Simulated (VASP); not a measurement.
A run of VASP 6.6.1:

File INCAR:

```
PREC = Accurate ; ENCUT = 520
EDIFF = 1E-6 ; ISMEAR = 0
SIGMA = 0.1 ; LREAL = F
LASPH = T ; NELM = 80
ALGO = Normal ; ISIF = 2
LWAVE = F ; LCHARG = F
LDIPOL = T ; IDIPOL = 3
DIPOL = 0.5 0.5 0.325 ; GGA = PE
NBANDS = 96
```

KPOINTS

```
regular mesh
0
Gamma
  5 5 1
```

The input POSCAR:

```
Mo12H
1.0
    5.4740909337      0.0000000000      0.0000000000
   -1.8246969779      5.1610224267      0.0000000000
    0.0000000000      0.0000000000     19.8082441144
Mo H
12 1
Direct
    0.2500000000      0.2500000000      0.2019361220
    0.2500000000      0.7500000000      0.2019361220
    0.7500000000      0.2500000000      0.2019361220
    0.7500000000      0.7500000000      0.2019361220
    0.0000000000      0.0000000000      0.3106875863
    0.0000000000      0.5000000000      0.3106875863
    0.5000000000      0.0000000000      0.3106875863
    0.5000000000      0.5000000000      0.3106875863
    0.2500000000      0.2500000000      0.4194336493
    0.2500000000      0.7500000000      0.4194336493
    0.7500000000      0.2500000000      0.4194336493
    0.7500000000      0.7500000000      0.4194336493
    0.3333333333      0.4166666667      0.4971582982
```

Potentials or basis: VASP PAW PBE potentials, release 64 (Mo_sv, H).

Launch:

```bash
$ cat potpaw_PBE.64/Mo_sv/POTCAR potpaw_PBE.64/H/POTCAR > POTCAR
$ mpirun -np 1 vasp_std > vasp.out
```

Hardware: 1 thread of Intel(R) Xeon(R) Platinum 8488C (Sapphire Rapids) (shared host).

Q: Estimate the wall time of this run.

A: Run time: 51 min on 1 thread of Intel(R) Xeon(R) Platinum 8488C (Sapphire Rapids), on a shared host, peak memory 0.84 GiB. Counts: scf iterations 34, k points 13.
